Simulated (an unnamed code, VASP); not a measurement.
C in VASP and in the unnamed code

POSCAR

```
C
1.0
    1.2393930501      0.7101018464      3.5023938227
   -1.2336087893      0.6947139232      3.5034754962
   -0.0104342020     -1.4220833592      3.5064133123
C
2
Direct
    0.1975326815      0.0379574070      0.2325958283
    0.8024673185      0.9620425930      0.7674041717
```

File INCAR.step1:

```
ALGO = Normal ; EDIFF = 1E-4
ENCUT = 520 ; GGA = PE
ISMEAR = 0 ; LASPH = True
LCHARG = False ; LREAL = False
LWAVE = True ; NBANDS = 11
NELM = 60 ; PREC = Accurate
SIGMA = 0.05
```

Contents of INCAR.step2:

```
ALGO = Normal ; EDIFF = 1E-6
ENCUT = 520 ; ISIF = 2
ISMEAR = 0 ; ISTART = 1
LASPH = True ; LCHARG = True
LELF = True ; LMIXTAU = True
LREAL = False ; LVHAR = True
LWAVE = False ; METAGGA = R2SCAN
NBANDS = 11 ; NELM = 60
PREC = Accurate ; SIGMA = 0.05
```

Contents of KPOINTS:

```
k-points
0
Gamma
  12 12 12
```

Input for the unnamed code:

```yaml
crystal:
  lattice:
    - [1.2393930501, 0.7101018464, 3.5023938227]
    - [-1.2336087893, 0.6947139232, 3.5034754962]
    - [-0.010434202, -1.4220833592, 3.5064133123]
  atoms:
    - { symbol: C, position: [0.1975326815, 0.037957407, 0.2325958283] }
    - { symbol: C, position: [0.8024673185, 0.962042593, 0.7674041717] }
basis:
  ecutwfc: 500
kpoints:
  mp_grid: { grid: [12, 12, 12] }
hamiltonian:
  xc: r2scan
scf:
  occupations: { method: gaussian, width: 0.05 }
output:
  forces: true
  stress: true
  eigenvalues: true
```

Change from the starting cell: all atoms moved at random, sigma 0.4 Å a component, cell strained at random, sigma 0.01.

Alike in both runs: task single point; functional r2SCAN; k mesh 12 × 12 × 12; occupations gaussian, width 0.05 eV; no spin polarisation.

```csv
,VASP,unnamed code
version,VASP 6.6.1,unnamed code
potentials or method,"VASP PAW PBE potentials, release 64 (C)","scalar-relativistic, plane waves, PAW"
plane-wave cutoff (eV),520,500
valence electrons in the cell,8,8
```

VASP gave:

```
gap on the k mesh at the Fermi level (eV)                     : none
pressure (GPa)                                                : 47.0
traceless stress, the component that is largest in VASP (GPa) : -48.69
rms of the force components (eV/Å)                            : 6.591
```

Q: Estimate the unnamed code's values.

A: gap on the k mesh at the Fermi level (eV): none; pressure (GPa): 46.6; traceless stress, the component that is largest in VASP (GPa): -48.17; rms of the force components (eV/Å): 6.488.

VASP's potentials were made for PBE, not for r2SCAN. Atom by atom the forces differ by 0.118 eV/Å (rms over components). A gap of «none» marks a metal or a gap that the smearing closes. Both programs put the cell under a high pressure, so it lies far from rest at this level.

Cost of the runs:

- unnamed code: 9.5 s of wall time on 2 threads of an Intel Xeon Platinum 8259CL (Skylake/Cascade Lake), started by `dft run input.yaml --threads 2 --pin off --max-ram 5120MiB --backend cpu --events-out ev --progress --plain --runs-dir out`.

Each time is that of a single run on a host shared with other jobs, which can slow it. A run may also have computed things that aren't shown. The unnamed code was a development build. These times show the scale of the cost.
